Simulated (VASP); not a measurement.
# Ga (I4/mmm) in VASP: notebook, part 2 of 2

VASP 6.6.1. Earlier steps stand in the parts before.

## Step 3: Electric field gradients, PBE (zz strain of +3 %)

Input file INCAR:

```
PREC = Accurate
ENCUT = 400
EDIFF = 1E-8
ISMEAR = -1
SIGMA = 0.05
LREAL = F
LASPH = T
NELM = 120
ALGO = Normal
ISIF = 2
LWAVE = F
LCHARG = F
GGA = PE
LEFG = T
ISYM = 0
NBANDS = 12
GGA_COMPAT = F
```

Input file KPOINTS:

```
regular mesh
0
Gamma
  14 14 16
```

Input file POSCAR:

```
Ga
1.0
   -1.4040000000      1.4040000000      2.2958700000
    1.4040000000     -1.4040000000      2.2958700000
    1.4040000000      1.4040000000     -2.2958700000
Ga
1
Direct
    0.0000000000      0.0000000000      0.0000000000
```

Potentials or basis: VASP PAW PBE potentials, release 64 (Ga_d).

Command:

```console
> cat potpaw_PBE.64/Ga_d/POTCAR > POTCAR
> mpirun -np 1 vasp_std > vasp.out
```

OUTCAR:

```text
PREC = Accurate
   ENCUT = 400
   EDIFF = 1E-8
   ISMEAR = -1
   LREAL = F
   LASPH = T
   NELM = 120
   ISIF = 2
   GGA = PE
   ISYM = 0

 ion  position               nearest neighbor table
   1  0.000  0.000  0.000-

IMPORTANT INFORMATION: All symmetrisations will be switched off!
NOSYMM: (Re-)initialisation of all symmetry stuff for point group C_1.

----------------------------------------------------------------------------------------

                                     Primitive cell

  volume of cell :      18.1026

  direct lattice vectors                    reciprocal lattice vectors
    -1.404000000  1.404000000  2.295870000     0.000000000  0.356125356  0.217782366
     1.404000000 -1.404000000  2.295870000     0.356125356  0.000000000  0.217782366
     1.404000000  1.404000000 -2.295870000     0.356125356  0.356125356  0.000000000

  length of vectors
     3.035366709  3.035366709  3.035366709     0.417437933  0.417437933  0.503637309

  position of ions in fractional coordinates (direct lattice)
     0.000000000  0.000000000  0.000000000

  ion indices of the primitive-cell ions
   primitive index   ion index
                 1           1

----------------------------------------------------------------------------------------

 KPOINTS: regular mesh

Automatic generation of k-mesh.
 Grid dimensions read from file:
 generate k-points for:   14   14   16

 Generating k-lattice:

  Cartesian coordinates                     Fractional coordinates (reciprocal lattice)
     0.000000000  0.025437525  0.015555883     0.071428571  0.000000000 -0.000000000
     0.025437525  0.000000000  0.015555883     0.000000000  0.071428571 -0.000000000
     0.022257835  0.022257835  0.000000000     0.000000000  0.000000000  0.062500000

  Length of vectors
     0.029816995  0.029816995  0.031477332

  Shift w.r.t. Gamma in fractional coordinates (k-lattice)
     0.000000000  0.000000000  0.000000000

 -----------------------------------------------------------------------------
|                                                                             |
|           W    W    AA    RRRRR   N    N  II  N    N   GGGG   !!!           |
|           W    W   A  A   R    R  NN   N  II  NN   N  G    G  !!!           |
|           W    W  A    A  R    R  N N  N  II  N N  N  G       !!!           |
|           W WW W  AAAAAA  RRRRR   N  N N  II  N  N N  G  GGG   !            |
|           WW  WW  A    A  R   R   N   NN  II  N   NN  G    G                |
|           W    W  A    A  R    R  N    N  II  N    N   GGGG   !!!           |
|                                                                             |
|     Your reciprocal lattice and k-lattice belong to different lattice       |
|     classes:                                                                |
|                                                                             |
|        The reciprocal lattice is body-centered tetragonal,                  |
|        whereas your k-lattice is base-centered monoclinic.                  |
|                                                                             |
|     Results are often still useful ...                                      |
|                                                                             |
[... 76 lines left out ...]
  volume/ion in A,a.u.               =      18.10       122.16
  Fermi-wavevector in a.u.,A,eV,Ry     =   1.466027  2.770390 29.242139  2.149237
  Thomas-Fermi vector in A             =   2.581814
   LORBIT       =      0    0 simple, 1 ext, 2 COOP (PROOUT), +10 PAW based schemes
   GGA     = PE    functional components
   LHFCALC =     F    Hartree Fock is set to
   AEXX    =    0.0000 exact exchange contribution
   IVDW    =     0    specifies the selected vdW correction
   LEPSILON=     F    determine dielectric tensor
   LRPA    =     F    only Hartree local field effects (RPA)
 non-spin polarized calculation
  energy-cutoff  :      400.00
  volume of cell :       18.10
 maximum number of plane-waves:       347
   NGX =  9   NGY =  9   NGZ =  9

 number of electron      13.0000014 magnetization

 Free energy of the ion-electron system (eV)
  ---------------------------------------------------
  ext. energy  EPLUGINS =         0.00000000
  ---------------------------------------------------
  free energy    TOTEN  =        -2.88065537 eV

  energy without entropy =       -2.87738103  energy(sigma->0) =       -2.87901820

 E-fermi :   5.9299     XC(G=0): -11.2248

 val. band max:        5.9257981923   @ k =   0.0714  -0.3571   0.3125
 cond. band min:       5.9317250299   @ k =   0.2143   0.2857   0.2500
 fundamental gap:      0.0059268376
 Fermi energy:         5.9298701687

 k-point     1 :       0.0000    0.0000    0.0000
  band No.  band energies     occupation
      1      -9.1091      2.00000
      2      -8.9614      2.00000
      3      -8.9502      2.00000
      4      -8.9493      2.00000
      5      -8.7961      2.00000
      6      -5.4211      2.00000
      7      18.5288      0.00000
      8      18.6683      0.00000
      9      18.6690      0.00000
     10      22.1089      0.00000
     11      22.3084      0.00000
     12      22.9348      0.00000
[... 331 lines left out ...]
 k-point    24 :       0.0714    0.1429    0.0000
  band No.  band energies     occupation
      1      -9.0784      2.00000
      2      -8.9765      2.00000
      3      -8.9384      2.00000
      4      -8.9138      2.00000
      5      -8.8111      2.00000
      6      -4.5853      2.00000
      7      13.4308      0.00000
      8      15.7345      0.00000
      9      17.4263      0.00000
     10      20.6316      0.00000
     11      21.6093      0.00000
     12      23.8289      0.00000

 [... further k-points ...]

------------------------ aborting loop because EDIFF is reached ----------------------------------------

  FORCE on cell =-STRESS in cart. coord.  units (eV):
  Direction    XX          YY          ZZ          XY          YZ          ZX
  --------------------------------------------------------------------------------------
  -------------------------------------------------------------------------------------
  Total        0.2678276      0.2678276      0.1802776     -0.0033192      0.0014347      0.0014348
  in kB       23.7041535     23.7041524     15.9555158     -0.2937671      0.1269826      0.1269841
  external PRESSURE =      21.1212739 kB  Pullay stress =       0.0000000 kB

 VOLUME and BASIS-vectors are now :
 -----------------------------------------------------------------------------
  energy-cutoff  :      400.00
  volume of cell :       18.10
      direct lattice vectors                 reciprocal lattice vectors
    -1.404000000  1.404000000  2.295870000     0.000000000  0.356125356  0.217782366
     1.404000000 -1.404000000  2.295870000     0.356125356  0.000000000  0.217782366
     1.404000000  1.404000000 -2.295870000     0.356125356  0.356125356  0.000000000

 POSITION                                       TOTAL-FORCE (eV/Angst)
 -----------------------------------------------------------------------------------
      0.00000      0.00000      0.00000        -0.000000     -0.000000      0.000000
 -----------------------------------------------------------------------------------
    total drift:                               -0.000000     -0.000000      0.000000

  FREE ENERGIE OF THE ION-ELECTRON SYSTEM (eV)
  ---------------------------------------------------
  free  energy   TOTEN  =        -2.8806553660 eV

  energy  without entropy=       -2.8773810325  energy(sigma->0) =       -2.87901820

 Electric field gradients (V/A^2)
---------------------------------------------------------------------
 ion       V_xx      V_yy      V_zz      V_xy      V_xz      V_yz
---------------------------------------------------------------------
   1     -11.781   -11.781    23.562     0.795     0.067     0.067
---------------------------------------------------------------------

 Electric field gradients after diagonalization (V/A^2)
 (convention: |V_zz| > |V_xx| > |V_yy|)
----------------------------------------------------------------------
 ion       V_xx      V_yy      V_zz     asymmetry (V_yy - V_xx)/ V_zz
----------------------------------------------------------------------
   1     -12.576   -10.987    23.563       0.067
----------------------------------------------------------------------

           NMR quadrupolar parameters

 Cq : quadrupolar parameter    Cq=e*Q*V_zz/h
 eta: asymmetry parameters     (V_yy - V_xx)/ V_zz
 Q  : nuclear electric quadrupole moment in mb (millibarn)
----------------------------------------------------------------------
 ion       Cq(MHz)       eta       Q (mb)
----------------------------------------------------------------------
   1       0.057       0.067       1.000
----------------------------------------------------------------------
```

Run time: 4.3 min. Hardware: 1 thread of Oxide Virtual Turin-like, shared host; peak memory 0.28 GiB.

What came out:

| Quantity | Value |
| --- | --- |
| Free energy | -2.8807 eV |
| Pressure | 2.1 GPa |
| Band gap on the k mesh | zero (an odd number of electrons rules out a gap without spin polarisation) |
| Largest electric field gradient by atom | Ga +23.6 V/Å² |

Electric field gradients, principal values (V/Å²):
```
atom    least   middle  greatest (by size)
1 Ga  -10.987  -12.576              23.563
```

Caveat: the cell differs from its parent crystal (zz strain of +3 %); without QUAD_EFG the Cq values of the log hold for a quadrupole moment of 1 mb, not for the nuclei.

The gap in the log of VASP goes by the Fermi energy; the results here count the filled bands.